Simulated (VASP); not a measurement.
Wanted: the native input for a VASP 6.6.1 run.

* Task: single point
* Functional: PBEsol
* Potentials or basis: VASP PAW PBE potentials, release 64 (Cl)
* Cutoff: 500 eV
* k mesh: 6 × 6 × 6
* Occupations: methfessel-paxton, width 0.15 eV
* Spin: no spin polarisation
* Dipole correction: no
* Further INCAR settings: ALGO = Normal; EDIFF = 1e-06; NBANDS = 10

The structure of Cl lies in POSCAR:

```
Cl
1.0
    3.9083370000      0.0000000000      0.0000000000
    0.0000000000      3.9083370000      0.0000000000
    0.0000000000      0.0000000000      3.9083370000
Cl
1
Direct
    0.0000000000      0.0000000000      0.0000000000
```

These files were run (other wordings do the same):

INCAR

```
  PREC = Accurate
  ENCUT = 500
  EDIFF = 1E-6
  ISMEAR = 1
  SIGMA = 0.15
  LREAL = F
  LASPH = T
  NELM = 120
  ALGO = Normal
  ISIF = 2
  LWAVE = F
  LCHARG = F
  GGA = PS
  NBANDS = 10
  GGA_COMPAT = F
```

KPOINTS

```
regular mesh
0
Gamma
  6 6 6
```

Potentials or basis: VASP PAW PBE potentials, release 64 (Cl).

The run is started by

```bash
$ cat potpaw_PBE.64/Cl/POTCAR > POTCAR
$ mpirun -np 1 vasp_std > vasp.out
```

It gave:

- Pressure: -2.2 GPa
- Band gap on the k mesh: zero (an odd number of electrons rules out a gap without spin polarisation)

Caveat: the nearest neighbours stand farther apart than a usual bond; the PAW data sets were made with another functional, which shifts forces and pressure a little; an odd number of electrons without spin polarisation forces a metal; a magnetic or distorted state may lie lower.

Wall time 9.1 s on 1 thread of Intel Xeon 8481C, with other jobs on the host, peak memory 0.16 GiB.
